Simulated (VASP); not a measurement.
# AlCo (rocksalt type) (Fm-3m) in VASP: further runs, part 2 of 2

VASP 6.6.1. The steps go on from the part before.

## (3) Single point, PBEsol (12.46 Å³/atom)

This run uses another cell than the first one, of 12.46 Å³/atom.

The input, INCAR:

```
ALGO = Normal
EDIFF = 1E-6
ENCUT = 600
GGA = PS
GGA_COMPAT = F
ISIF = 2
ISMEAR = -1
LASPH = T
LCHARG = T
LELF = T
LREAL = F
LVHAR = T
LWAVE = F
NBANDS = 13
NELM = 120
PREC = Accurate
SIGMA = 0.05
```

The input, KPOINTS:

```
k-points
0
Gamma
  15 15 15
```

The input, POSCAR:

```
AlCo
1.0
    0.0000000000      2.3181054603      2.3181054603
    2.3181054603      0.0000000000      2.3181054603
    2.3181054603      2.3181054603      0.0000000000
Co Al
1 1
Direct
    0.0000000000      0.0000000000      0.0000000000
    0.5000000000      0.5000000000      0.5000000000
```

Potentials or basis: VASP PAW PBE potentials, release 64 (Co, Al).

On the command line:

```console
$ cat potpaw_PBE.64/Co/POTCAR potpaw_PBE.64/Al/POTCAR > POTCAR
$ mpirun -np 1 vasp_std > vasp.out
```

Run time: 54 s. Hardware: 1 thread of Intel Xeon (Emerald Rapids), shared host; peak memory 0.19 GiB.

It converged, with:

| Property | Result |
| --- | --- |
| Free energy | -11.2860 eV |
| Pressure | 9.3 GPa |
| Band gap on the k mesh | zero (bands 6 and 7 overlap by 0.09 eV) |

Levels at points of the mesh, in eV from the Fermi level:
| k point | band 3 | band 4 | band 5 | band 6 | band 7 | band 8 | band 9 | band 10 |
| --- | --- | --- | --- | --- | --- | --- | --- | --- |
| (0.00, 0.00, 0.00) | -1.68 | -1.68 | -1.49 | -1.49 | 7.96 | 7.96 | 7.96 | 11.73 |

Caveat: the cell stands under pressure; the PAW data sets were made with another functional, which shifts forces and pressure a little; the run has no spin polarisation.

## (4) Single point, PBEsol (10.60 Å³/atom)

The input, INCAR:

```
PREC = Accurate
ENCUT = 600
EDIFF = 1E-6
ISMEAR = -1
SIGMA = 0.05
LREAL = False
LASPH = True
NELM = 120
ALGO = Normal
ISIF = 2
LWAVE = False
LCHARG = False
GGA = PS
NBANDS = 13
GGA_COMPAT = False
```

The input, KPOINTS:

```
regular mesh
0
Gamma
  15 15 15
```

The input, POSCAR:

```
AlCo
1.0
    0.0000000000      2.1967833811      2.1967833811
    2.1967833811      0.0000000000      2.1967833811
    2.1967833811      2.1967833811      0.0000000000
Co Al
1 1
Direct
    0.0000000000      0.0000000000      0.0000000000
    0.5000000000      0.5000000000      0.5000000000
```

Potentials or basis: VASP PAW PBE potentials, release 64 (Co, Al).

On the command line:

```console
$ cat potpaw_PBE.64/Co/POTCAR potpaw_PBE.64/Al/POTCAR > POTCAR
$ mpirun -np 1 vasp_std > vasp.out
```

OUTCAR:

```text
PREC = Accurate
   ENCUT = 600
   EDIFF = 1E-6
   ISMEAR = -1
   LREAL = False
   LASPH = True
   NELM = 120
   ISIF = 2
   GGA = PS

 ion  position               nearest neighbor table
   1  0.000  0.000  0.000-   2 2.20   2 2.20   2 2.20   2 2.20   2 2.20   2 2.20
   2  0.500  0.500  0.500-   1 2.20   1 2.20   1 2.20   1 2.20   1 2.20   1 2.20

  LATTYP: Found a face centered cubic cell.
 ALAT       =     4.3935667622

  Lattice vectors:

[... 570 lines left out ...]

------------------------ aborting loop because EDIFF is reached ----------------------------------------

  FORCE on cell =-STRESS in cart. coord.  units (eV):
  Direction    XX          YY          ZZ          XY          YZ          ZX
  --------------------------------------------------------------------------------------
  -------------------------------------------------------------------------------------
  Total        6.1974176      6.1974176      6.1974176     -0.0000000      0.0000000      0.0000000
  in kB      468.3059188    468.3059188    468.3059188     -0.0000000      0.0000000      0.0000000
  external PRESSURE =     468.3059188 kB  Pullay stress =       0.0000000 kB

 VOLUME and BASIS-vectors are now :
 -----------------------------------------------------------------------------
  energy-cutoff  :      600.00
  volume of cell :       21.20
      direct lattice vectors                 reciprocal lattice vectors
     0.000000000  2.196783381  2.196783381    -0.227605509  0.227605509  0.227605509
     2.196783381  0.000000000  2.196783381     0.227605509 -0.227605509  0.227605509
     2.196783381  2.196783381  0.000000000     0.227605509  0.227605509 -0.227605509

 POSITION                                       TOTAL-FORCE (eV/Angst)
 -----------------------------------------------------------------------------------
      0.00000      0.00000      0.00000         0.000000      0.000000      0.000000
      2.19678      2.19678      2.19678        -0.000000     -0.000000     -0.000000
 -----------------------------------------------------------------------------------
    total drift:                               -0.000000     -0.000000      0.000000

  FREE ENERGIE OF THE ION-ELECTRON SYSTEM (eV)
  ---------------------------------------------------
  free  energy   TOTEN  =       -10.6875586245 eV

  energy  without entropy=      -10.6803867595  energy(sigma->0) =      -10.68397269
```

OSZICAR:

```text
N       E                     dE             d eps       ncg     rms          rms(c)
DAV:   1     0.451085832519E+02    0.45109E+02   -0.58292E+03  3152   0.112E+03
DAV:   2    -0.936729538335E+01   -0.54476E+02   -0.50291E+02  3320   0.191E+02
DAV:   3    -0.114347232508E+02   -0.20674E+01   -0.20436E+01  3744   0.424E+01
DAV:   4    -0.114672789303E+02   -0.32556E-01   -0.32543E-01  3712   0.468E+00
DAV:   5    -0.114684215286E+02   -0.11426E-02   -0.11426E-02  3895   0.935E-01    0.107E+01
DAV:   6    -0.122339308701E+02   -0.76551E+00   -0.22364E+01  3690   0.639E+01    0.905E+00
DAV:   7    -0.107075239597E+02    0.15264E+01   -0.86215E+00  3770   0.410E+01    0.200E+00
DAV:   8    -0.106919941816E+02    0.15530E-01   -0.53091E-02  3450   0.165E+00    0.849E-01
DAV:   9    -0.106875715652E+02    0.44226E-02   -0.13637E-02  4513   0.124E+00    0.153E-01
DAV:  10    -0.106875660720E+02    0.54931E-05   -0.24159E-04  4145   0.162E-01    0.743E-02
DAV:  11    -0.106875592427E+02    0.68294E-05   -0.39610E-05  4723   0.658E-02    0.232E-02
DAV:  12    -0.106875586245E+02    0.61815E-06   -0.75962E-06  2992   0.325E-02
   1 F= -.10687559E+02 E0= -.10683973E+02  d E =-.717186E-02
```

Wall time 90 s (1 thread of Intel Xeon 8481C, shared host); peak memory 0.19 GiB.

Results:

* Free energy: -10.6876 eV
* Pressure: 46.8 GPa
* Band gap on the k mesh: zero (bands 6 and 7 overlap by 0.12 eV)

Caveat: the cell stands under pressure; the PAW data sets were made with another functional, which shifts forces and pressure a little; the run has no spin polarisation.
